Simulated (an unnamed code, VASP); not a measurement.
## ZrSeS: VASP beside the unnamed code

```
CELL_PARAMETERS angstrom
3.75002 0.00000 0.00000
-1.87501 3.24762 0.00000
0.00000 0.00000 6.23482
ATOMIC_POSITIONS crystal
Zr 0.66667 0.33333 0.01251
Se 0.33333 0.66667 0.75338
S 0.00000 0.00000 0.23411
```

Alike in both runs: task single point; functional LDA; k mesh 5 × 5 × 3; no spin polarisation.

|  | VASP | unnamed code |
| --- | --- | --- |
| version | VASP 6.6.1 | unnamed code |
| potentials or method | VASP PAW LDA potentials, release 64 (Zr_sv, Se, S), cutoff 500 eV | plane waves, PAW |
| occupations | gaussian, width 0.01 eV | fixed |
| valence electrons in the cell | 24 | 34 |

|  | VASP | unnamed code | unnamed code less VASP |
| --- | --- | --- | --- |
| gap on the k mesh at the Fermi level (eV) | 0.63 | 0.64 | +0.006 |

LDA's correlation is that of Perdew and Zunger in VASP and of Perdew and Wang (1992) in the unnamed code. VASP's potentials hold 24 valence electrons a cell and the unnamed code's 34, so a difference there can come from the potentials and not from the codes. The unnamed code's warnings: structure snapped to symmetry.
